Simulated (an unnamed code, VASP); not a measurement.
# One calculation of Cu, two programs

INCAR

```
PREC     = Accurate       # precision mode
ENCUT    = 520            # plane-wave cutoff, eV
EDIFF    = 1E-6           # SCF threshold, eV
ISMEAR   = 0              # smearing method
SIGMA    = 0.15           # smearing width, eV
LREAL    = False          # projectors in reciprocal space
LASPH    = True           # aspherical terms in the spheres
NELM     = 100            # most SCF steps
ALGO     = Fast           # electronic algorithm
ISIF     = 2              # what is computed and relaxed
LWAVE    = False          # write WAVECAR
LCHARG   = False          # write CHGCAR
NBANDS   = 18             # bands
```

KPOINTS

```
Automatic mesh
0
Gamma
  20 20 12
```

The input POSCAR:

```
Cu
1.0
   -1.4273957350      1.4273957350      1.3410790631
    1.4273957350     -1.4273957350      1.3410790631
    2.8547914700      2.8547914700      0.0000000000
Cu
2
Direct
    0.0765044579     -0.1305654018      0.0000000000
    0.4234955421      0.6305654018      0.5000000000
```

Input for the unnamed code:

```yaml
crystal:
  lattice:
    - [-1.427395735, 1.427395735, 1.3410790631]
    - [1.427395735, -1.427395735, 1.3410790631]
    - [2.85479147, 2.85479147, 0.0]
  atoms:
    - { symbol: Cu, position: [0.0765044579, -0.1305654018, 0.0] }
    - { symbol: Cu, position: [0.4234955421, 0.6305654018, 0.5] }
basis:
  ecutwfc: 520.0
kpoints:
  mp_grid: { grid: [20, 20, 12] }
hamiltonian:
  xc: lda
  pseudopotentials: { kind: paw, paw: { folder: soft_1 } }
scf:
  occupations: { method: gaussian, width: 0.15 }
output:
  forces: true
  stress: true
  eigenvalues: true
  write_density: true
  write_potential: true
  elf: true
  volumetric_format: npy
```

Change from the starting cell: mode 1 frozen in at -0.418 Å and mode 5 at -0.072 Å (largest displacements).

Alike in both runs: task single point; functional LDA; k mesh 20 × 20 × 12; occupations gaussian, width 0.15 eV; no spin polarisation.

|  | VASP | unnamed code |
| --- | --- | --- |
| version | VASP 6.6.1 | unnamed code |
| potentials or method | VASP PAW LDA potentials, release 64 (Cu) | scalar-relativistic, plane waves, PAW |
| plane-wave cutoff (eV) | 520 | 520 |
| valence electrons in the cell | 22 | 38 |

VASP gave:

```
gap on the k mesh at the Fermi level (eV)                     : none
pressure (GPa)                                                : 3.9
traceless stress, the component that is largest in VASP (GPa) : -10.80
rms of the force components (eV/Å)                            : 0.337
```

Which values does the unnamed code return?

gap on the k mesh at the Fermi level (eV): none; pressure (GPa): 3.1; traceless stress, the component that is largest in VASP (GPa): -10.73; rms of the force components (eV/Å): 0.335.

The unnamed code warns that its potentials were made for another functional, while VASP's fit it. LDA's correlation is that of Perdew and Zunger in VASP and of Perdew and Wang (1992) in the unnamed code. Atom by atom the forces differ by 0.002 eV/Å (rms over components). A gap of «none» marks a metal or a gap that the smearing closes. VASP's potentials hold 22 valence electrons a cell and the unnamed code's 38, so a difference there can come from the potentials and not from the codes.

Run times:

|  | unnamed code | VASP |
| --- | --- | --- |
| wall time | 46 s | not given |
| run on | 2 threads | 1 core |
| processor | Arm Neoverse V1 | AMD EPYC 9R45 (Zen 5) |
| launch command | `dft run input.yaml --threads 2 --pin off --max-ram 4096MiB --backend cpu --events-out ev --progress --plain --runs-dir out` | `mpirun -np 1 vasp_std > vasp.out` |

Each time is that of a single run on a shared host, so it is rough. A run may also have computed things that aren't shown. The unnamed code was a development build. These times show the scale of the cost.
